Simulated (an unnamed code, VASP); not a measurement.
Two plane-wave programs on ScAl3

```
CELL_PARAMETERS angstrom
4.02322 0.00000 0.00000
0.00000 4.18744 0.00000
0.00000 0.00000 4.10533
ATOMIC_POSITIONS crystal
Sc 0.00000 0.00000 0.00000
Al 0.50000 0.00000 0.50000
Al 0.00000 0.50000 0.50000
Al 0.50000 0.50000 0.00000
```

Change from the starting cell: strain -0.0200 x Voigt [1, -1, 0, 0, 0, 0], atoms carried along.

Alike in both runs: task single point; functional PBE; k mesh 12 × 12 × 12; occupations gaussian, width 0.15 eV; no spin polarisation.

|  | VASP | unnamed code |
| --- | --- | --- |
| version | VASP 6.6.1 | unnamed code |
| potentials or method | VASP PAW PBE potentials, release 64 (Sc_sv, Al) | scalar-relativistic, plane waves, PAW |
| plane-wave cutoff (eV) | 520 | 420 |
| valence electrons in the cell | 20 | 20 |

|  | VASP | unnamed code | unnamed code less VASP |
| --- | --- | --- | --- |
| gap on the k mesh at the Fermi level (eV) | none | none | - |
| pressure (GPa) | 0.2 | 0.2 | -0.03 |
| traceless stress, the component that is largest in VASP (GPa) | -2.84 | -2.83 | +0.005 |

A gap of «none» marks a metal or a gap that the smearing closes. With one functional, cell and mesh, what is left measures potentials, basis and numerics.

Run times:

- unnamed code: 21 s of wall time on 1 thread of an Arm Neoverse V2, started by `dft run input.yaml --threads 1 --pin off --max-ram 2560MiB --backend cpu --events-out ev --progress --plain --runs-dir out`.

Each run was timed once on a host shared with other jobs, which can slow it. A run may also have computed things that aren't shown. The unnamed code was a development build.
